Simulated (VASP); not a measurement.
# Mo (P6/mmm) in VASP: further runs

The runs below take Mo through single point, relaxation of cell and atoms, with PBE.

All numbers are computed with VASP 6.6.1; they aren't measurements. Logs are shortened: lines on timing, memory, paths and dates and some standing lists are left out, and cuts for length are marked.

## (1) The cell of the first run

It takes space group P6/mmm (No. 191, hexagonal). Conventional cell: a = 4.670 Å, b = 4.670 Å, c = 2.559 Å, α = 90.00°, β = 90.00°, γ = 120.00°. Mo (site symmetry 6/mmm) has 14 Mo at 2.56 to 2.98 Å within 3.4 Å. Mo (site symmetry -6m2) has 11 Mo at 2.56 to 2.98 Å within 3.4 Å.

This isn't the form of Mo at room conditions, which is bcc.

## (2) Single point, PBE

File INCAR:

```
PREC = Accurate ; ENCUT = 520
EDIFF = 1E-6 ; ISMEAR = 0
SIGMA = 0.1 ; LREAL = F
LASPH = T ; NELM = 80
ALGO = Fast ; ISIF = 2
LWAVE = F ; LCHARG = F
GGA = PE ; NBANDS = 28
```

File KPOINTS:

```
regular mesh
0
Gamma
  12 12 18
```

File POSCAR:

```
Mo
1.0
    4.6699851080      0.0000000000      0.0000000000
   -2.3349925540      4.0443257388      0.0000000000
    0.0000000000      0.0000000000      2.5591399792
Mo
3
Direct
    0.0000000000      0.0000000000      0.0000000000
    0.3333333333      0.6666666667      0.5000000000
    0.6666666667      0.3333333333      0.5000000000
```

Potentials or basis: VASP PAW PBE potentials, release 64 (Mo_sv).

Run with:

```console
cat potpaw_PBE.64/Mo_sv/POTCAR > POTCAR
mpirun -np 1 vasp_std > vasp.out
```

OUTCAR:

```text
PREC = Accurate
   ENCUT = 520
   EDIFF = 1E-6
   ISMEAR = 0
   LREAL = F
   LASPH = T
   NELM = 80
   ISIF = 2
   GGA = PE

 ion  position               nearest neighbor table
   1  0.000  0.000  0.000-   2 2.98   3 2.98   2 2.98   3 2.98   2 2.98   2 2.98   3 2.98   3 2.98
                             3 2.98   3 2.98   2 2.98   2 2.98
   2  0.333  0.667  0.500-   3 2.70   3 2.70   3 2.70   1 2.98   1 2.98   1 2.98   1 2.98   1 2.98
                             1 2.98
   3  0.667  0.333  0.500-   2 2.70   2 2.70   2 2.70   1 2.98   1 2.98   1 2.98   1 2.98   1 2.98
                             1 2.98

  LATTYP: Found a hexagonal cell.
 ALAT       =     4.6699851080
 C/A-ratio  =     0.5479974604

  Lattice vectors:

 A1 = (   4.6699851080,   0.0000000000,   0.0000000000)
 A2 = (  -2.3349925540,   4.0443257388,   0.0000000000)
 A3 = (   0.0000000000,   0.0000000000,   2.5591399792)

Analysis of symmetry for initial positions (statically):
=====================================================================
 Subroutine PRICEL returns:
 Original cell was already a primitive cell.

 Routine SETGRP: Setting up the symmetry group for a
 hexagonal supercell.

 Subroutine GETGRP returns: Found 24 space group operations
 (whereof 24 operations were pure point group operations)
 out of a pool of 24 trial point group operations.

The static configuration has the point symmetry D_6h.

Analysis of symmetry for dynamics (positions and initial velocities):
=====================================================================
 Subroutine PRICEL returns:
 Original cell was already a primitive cell.

 Routine SETGRP: Setting up the symmetry group for a
 hexagonal supercell.

 Subroutine GETGRP returns: Found 24 space group operations
 (whereof 24 operations were pure point group operations)
 out of a pool of 24 trial point group operations.

The dynamic configuration has the point symmetry D_6h.

 Subroutine INISYM returns: Found 24 space group operations
 (whereof 24 operations are pure point group operations),
 and found     1 'primitive' translations

----------------------------------------------------------------------------------------

                                     Primitive cell

  volume of cell :      48.3343

  direct lattice vectors                    reciprocal lattice vectors
     4.669985108  0.000000000  0.000000000     0.214133445  0.123630002  0.000000000
    -2.334992554  4.044325739  0.000000000     0.000000000  0.247260004  0.000000000
     0.000000000  0.000000000  2.559139979     0.000000000  0.000000000  0.390756273

  length of vectors
     4.669985108  4.669985108  2.559139979     0.247260004  0.247260004  0.390756273

  position of ions in fractional coordinates (direct lattice)
     0.000000000  0.000000000  0.000000000
     0.333333333  0.666666667  0.500000000
     0.666666667  0.333333333  0.500000000

  ion indices of the primitive-cell ions
   primitive index   ion index
                 1           1
                 2           2
                 3           3

----------------------------------------------------------------------------------------

 KPOINTS: regular mesh

Automatic generation of k-mesh.
 Grid dimensions read from file:
 generate k-points for:   12   12   18

 Generating k-lattice:

  Cartesian coordinates                     Fractional coordinates (reciprocal lattice)
     0.017844454  0.010302500  0.000000000     0.083333333  0.000000000  0.000000000
     0.000000000  0.020605000  0.000000000     0.000000000  0.083333333  0.000000000
     0.000000000  0.000000000  0.021708682     0.000000000  0.000000000  0.055555556

  Length of vectors
     0.020605000  0.020605000  0.021708682

  Shift w.r.t. Gamma in fractional coordinates (k-lattice)
     0.000000000  0.000000000  0.000000000

 Subroutine IBZKPT returns following result:
 ===========================================

 Found    190 irreducible k-points:

 Following reciprocal coordinates:
            Coordinates               Weight
  0.000000  0.000000  0.000000      1.000000
  0.083333 -0.000000  0.000000      6.000000
  0.166667 -0.000000  0.000000      6.000000
  0.250000 -0.000000  0.000000      6.000000
  0.333333 -0.000000  0.000000      6.000000
  0.416667 -0.000000  0.000000      6.000000
[... 16 lines left out ...]
  0.250000 -0.000000  0.055556     12.000000
  0.333333 -0.000000  0.055556     12.000000
 [... further k-points ...]
   k-points           NKPTS =    190   k-points in BZ     NKDIM =    190   number of bands    NBANDS=     28
   number of dos      NEDOS =    301   number of ions     NIONS =      3
   total plane-waves  NPLWV =  25920
   dimension x,y,z NGX =    36 NGY =   36 NGZ =   20
   dimension x,y,z NGXF=    72 NGYF=   72 NGZF=   40
   ions per type =               3
   NGX,Y,Z   is equivalent  to a cutoff of  12.82, 12.82, 12.99 a.u.
   NGXF,Y,Z  is equivalent  to a cutoff of  25.63, 25.63, 25.98 a.u.
 SYSTEM =  unknown system
   PREC   = accura    normal or accurate (medium, high low for compatibility)
   ISTART =      0    job   : 0-new  1-cont  2-samecut
   ICHARG =      2    charge: 1-file 2-atom 10-const
   ISPIN  =      1    spin polarized calculation?
   LNONCOLLINEAR =      F non collinear calculations
   LSORBIT =      F    spin-orbit coupling
   LASPH  =      T    aspherical Exc in radial PAW
   ENCUT  =  520.0 eV  38.22 Ry    6.18 a.u.   8.68  8.68  4.76*2*pi/ulx,y,z
   NELM   =     80;   NELMIN=  2; NELMDL= -5     # of ELM steps
   EDIFF  = 0.1E-05   stopping-criterion for ELM
   LREAL  =      F    real-space projection
   EDIFFG = 0.1E-04   stopping-criterion for IOM
   NSW    =      0    number of steps for IOM
   IBRION =     -1    ionic relax: 0-MD 1-quasi-New 2-CG
   NFREE  =      0    steps in history (QN), initial steepest desc. (CG)
   ISIF   =      2    stress and relaxation
   ISYM   =      2    0-nonsym 1-usesym 2-fastsym
   POTIM  = 0.5000    time-step for ionic-motion
   TEBEG  =    0.0;   TEEND  =   0.0 temperature during run
   PSTRESS=    0.0 pullay stress
   NELECT =      42.0000    total number of electrons
   NUPDOWN=      -1.0000    fix difference up-down
   EMIN   =  10.00;   EMAX   =-10.00  energy-range for DOS
   EFERMI =   0.00;   METHOD = LEGACY
   ISMEAR =     0;   SIGMA  =   0.10  broadening in eV -4-tet -1-fermi 0-gaus
   EFERMI_NEDOS =   21; number of points for ismear=-14 and -15
   IALGO  =     68    algorithm
   IMIX   =      4    mixing-type and parameters
     AMIX     =   0.40;   BMIX     =  1.00
     AMIX_MAG =   1.60;   BMIX_MAG =  1.00
  volume/ion in A,a.u.               =      16.11       108.73
  Fermi-wavevector in a.u.,A,eV,Ry     =   1.562210  2.952149 33.205013  2.440500
  Thomas-Fermi vector in A             =   2.665162
   LORBIT       =      0    0 simple, 1 ext, 2 COOP (PROOUT), +10 PAW based schemes
   GGA     = PE    functional components
   LHFCALC =     F    Hartree Fock is set to
   AEXX    =    0.0000 exact exchange contribution
   IVDW    =     0    specifies the selected vdW correction
   LEPSILON=     F    determine dielectric tensor
   LRPA    =     F    only Hartree local field effects (RPA)
 non-spin polarized calculation
 RMM-DIIS sequential band-by-band and
 Gauss-broadening in eV      SIGMA  =   0.10
  energy-cutoff  :      520.00
  volume of cell :       48.33
 maximum number of plane-waves:      1318
 NGX is ok and might be reduce to    36

 number of electron      42.0000003 magnetization

 Free energy of the ion-electron system (eV)
  ---------------------------------------------------
  ext. energy  EPLUGINS =         0.00000000
  ---------------------------------------------------
  free energy    TOTEN  =       -31.60649280 eV

  energy without entropy =      -31.58354972  energy(sigma->0) =      -31.59502126

 E-fermi :  11.9242     XC(G=0): -13.1877

 val. band max:       11.9217306896   @ k =   0.1667   0.1667   0.1667
 cond. band min:      11.9245175037   @ k =   0.3333   0.3333   0.4444
 fundamental gap:      0.0027868141
 Fermi energy:        11.9241746697

 k-point     1 :       0.0000    0.0000    0.0000
  band No.  band energies     occupation
      1     -49.1317      2.00000
      2     -48.9279      2.00000
      3     -48.7738      2.00000
      4     -23.3069      2.00000
      5     -23.3069      2.00000
      6     -23.2740      2.00000
[... 20 lines left out ...]
     27      16.1487      0.00000
     28      16.1487      0.00000

 k-point     2 :       0.0833   -0.0000    0.0000
  band No.  band energies     occupation
      1     -49.1291      2.00000
      2     -48.9276      2.00000
      3     -48.7768      2.00000
      4     -23.3828      2.00000
      5     -23.3708      2.00000
      6     -23.1936      2.00000
[... 20 lines left out ...]
     27      16.0377      0.00000
     28      16.1311      0.00000

 k-point     3 :       0.1667   -0.0000    0.0000
  band No.  band energies     occupation
      1     -49.1220      2.00000
      2     -48.9263      2.00000
      3     -48.7856      2.00000
      4     -23.4637      2.00000
      5     -23.4131      2.00000
      6     -23.0994      2.00000
[... 20 lines left out ...]
     27      15.7338      0.00000
     28      16.0775      0.00000

 k-point     4 :       0.2500   -0.0000    0.0000
  band No.  band energies     occupation
      1     -49.1121      2.00000
      2     -48.9233      2.00000
      3     -48.7992      2.00000
      4     -23.5317      2.00000
      5     -23.4134      2.00000
      6     -23.0111      2.00000
[... 578 lines left out ...]
     27      15.5764      0.00000
     28      15.9305      0.00000

 k-point    23 :       0.2500   -0.0000    0.0556
  band No.  band energies     occupation
      1     -49.1048      2.00000
      2     -48.9171      2.00000
      3     -48.7926      2.00000
      4     -23.5214      2.00000
      5     -23.4046      2.00000
      6     -23.0068      2.00000
[... 20 lines left out ...]
     27      15.1362      0.00000
     28      15.8279      0.00000

 k-point    24 :       0.3333   -0.0000    0.0556
  band No.  band energies     occupation
      1     -49.0951      2.00000
      2     -48.9111      2.00000
      3     -48.8088      2.00000
      4     -23.5721      2.00000
      5     -23.3618      2.00000
      6     -22.9501      2.00000
[... 20 lines left out ...]
     27      15.0116      0.00000
     28      15.6844      0.00000

 [... further k-points ...]
[... 5 lines left out ...]
  --------------------------------------------------------------------------------------
  -------------------------------------------------------------------------------------
  Total        0.1319887      0.1319887      0.1989720      0.0000000      0.0000000     -0.0000000
  in kB        4.3751376      4.3751376      6.5954889      0.0000000      0.0000000     -0.0000000
  external PRESSURE =       5.1152547 kB  Pullay stress =       0.0000000 kB

 VOLUME and BASIS-vectors are now :
 -----------------------------------------------------------------------------
  energy-cutoff  :      520.00
  volume of cell :       48.33
      direct lattice vectors                 reciprocal lattice vectors
     4.669985108  0.000000000  0.000000000     0.214133445  0.123630002  0.000000000
    -2.334992554  4.044325739  0.000000000     0.000000000  0.247260004  0.000000000
     0.000000000  0.000000000  2.559139979     0.000000000  0.000000000  0.390756273

 POSITION                                       TOTAL-FORCE (eV/Angst)
 -----------------------------------------------------------------------------------
      0.00000      0.00000      0.00000         0.000000      0.000000      0.000000
     -0.00000      2.69622      1.27957        -0.000000      0.000000     -0.000000
      2.33499      1.34811      1.27957         0.000000     -0.000000      0.000000
 -----------------------------------------------------------------------------------
    total drift:                                0.000000      0.000000     -0.000000

  FREE ENERGIE OF THE ION-ELECTRON SYSTEM (eV)
  ---------------------------------------------------
  free  energy   TOTEN  =       -31.6064927963 eV

  energy  without entropy=      -31.5835497241  energy(sigma->0) =      -31.59502126
```

It took 2.4 min on 1 thread of Intel Xeon Platinum 8488C (Sapphire Rapids), shared host; peak memory 0.29 GiB.

What came out:

```yaml
Free_energy: -31.6065 eV
Pressure: 0.5 GPa
Band_gap_on_the_k_mesh: zero (bands 21 and 22 overlap by 1.41 eV)
```

Levels at points of the mesh, in eV from the Fermi level:
| k point | band 18 | band 19 | band 20 | band 21 | band 22 | band 23 | band 24 | band 25 |
| --- | --- | --- | --- | --- | --- | --- | --- | --- |
| (0.00, 0.00, 0.00) | -2.16 | -2.09 | -2.09 | -0.52 | -0.52 | 1.75 | 1.75 | 1.84 |
| (0.50, 0.00, 0.00) | -2.60 | -2.14 | -2.14 | 0.84 | 1.18 | 1.95 | 1.97 | 2.07 |
| (0.00, 0.00, 0.50) | -1.44 | -1.16 | -1.16 | 0.11 | 0.11 | 2.37 | 2.37 | 3.07 |
| (0.50, 0.00, 0.50) | -1.98 | -1.81 | -0.24 | -0.20 | 1.13 | 1.20 | 2.13 | 2.38 |

[end of part 1 of 2]
